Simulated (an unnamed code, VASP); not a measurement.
# SnO2: VASP beside the unnamed code

INCAR

```
SYSTEM = SnO2
ALGO     = Normal         ! electronic algorithm
EDIFF    = 1E-6           ! SCF threshold, eV
ENCUT    = 520            ! plane-wave cutoff, eV
GGA      = CA             ! functional
ISIF     = 2              ! what is computed and relaxed
ISMEAR   = 0              ! smearing method
LASPH    = .True.         ! aspherical terms in the spheres
LCHARG   = .True.         ! write CHGCAR
LELF     = .True.         ! ELF
LREAL    = .False.        ! projectors in reciprocal space
LVHAR    = .True.       
LWAVE    = .False.        ! write WAVECAR
NBANDS   = 35             ! bands
NELM     = 80             ! most SCF steps
PREC     = Accurate       ! precision mode
SIGMA    = 0.05           ! smearing width, eV
```

File KPOINTS:

```
k-points
0
Gamma
  6 6 8
  0 0 0
```

POSCAR

```
SnO2
1.0
    4.7201335122      0.0000000000      0.0000000000
    0.0000000000      4.7206343096      0.0000000000
    0.0000000000      0.0000000000      3.1888226875
Sn O
2 4
Direct
    0.5065055932      0.5075136948      0.5000000000
   -0.0065189374      0.0075252158      0.0000000000
    0.3569220680      0.2513925257      0.0000000000
    0.8088328485      0.1928143286      0.5000000000
    0.1431274380      0.7514351388      0.5000000000
    0.6912166576      0.6927717155      0.0000000000
```

Input for the unnamed code:

```yaml
crystal:
  lattice:
    - [4.7201335122, 0.0, 0.0]
    - [0.0, 4.7206343096, 0.0]
    - [0.0, 0.0, 3.1888226875]
  atoms:
    - { symbol: Sn, position: [0.5065055932, 0.5075136948, 0.5] }
    - { symbol: Sn, position: [-0.0065189374, 0.0075252158, 0.0] }
    - { symbol: O, position: [0.356922068, 0.2513925257, 0.0] }
    - { symbol: O, position: [0.8088328485, 0.1928143286, 0.5] }
    - { symbol: O, position: [0.143127438, 0.7514351388, 0.5] }
    - { symbol: O, position: [0.6912166576, 0.6927717155, 0.0] }
basis:
  ecutwfc: 520.0
kpoints:
  mp_grid: { grid: [6, 6, 8] }
hamiltonian:
  xc: lda
  pseudopotentials: { kind: paw, paw: { folder: soft_1 } }
scf:
  occupations: { method: gaussian, width: 0.05 }
output:
  forces: true
  stress: true
  eigenvalues: true
```

Change from the starting cell: mode 4 frozen in at +0.179 Å and mode 7 at +0.174 Å (largest displacements).

Alike in both runs: task single point; functional LDA; k mesh 6 × 6 × 8; occupations gaussian, width 0.05 eV; no spin polarisation.

```csv
,VASP,unnamed code
version,VASP 6.6.1,unnamed code
potentials or method,"VASP PAW LDA potentials, release 64 (Sn_d, O), cutoff 520 eV","scalar-relativistic, plane waves, PAW"
valence electrons in the cell,52,52
```

```tsv
	VASP	unnamed code	unnamed code less VASP
gap on the k mesh at the Fermi level (eV)	1.40	1.38	-0.019
least direct gap on the mesh (eV)	1.42	1.41	-0.014
pressure (GPa)	-0.5	-1.8	-1.30
traceless stress, the component that is largest in VASP (GPa)	-2.61	-2.42	+0.195
rms of the force components (eV/Å)	0.550	0.547	-0.0031
```

LDA's correlation is that of Perdew and Zunger in VASP and of Perdew and Wang (1992) in the unnamed code. Atom by atom the forces differ by 0.019 eV/Å (rms over components).

How long it took:

|  | VASP | unnamed code |
| --- | --- | --- |
| wall time | not given | 13 s |
| run on | 1 core | 2 threads |
| processor | Intel Xeon 6975P-C | Intel Xeon Platinum 8375C (Ice Lake) |
| launch command | `mpirun -np 1 vasp_std > vasp.out` | `dft run input.yaml --threads 2 --pin off --max-ram 4096MiB --backend cpu --events-out ev --progress --plain --runs-dir out` |

Each run was timed once on a shared host, so it is rough. A run may also have computed things that aren't shown. The unnamed code was a development build. These times show the scale of the cost.
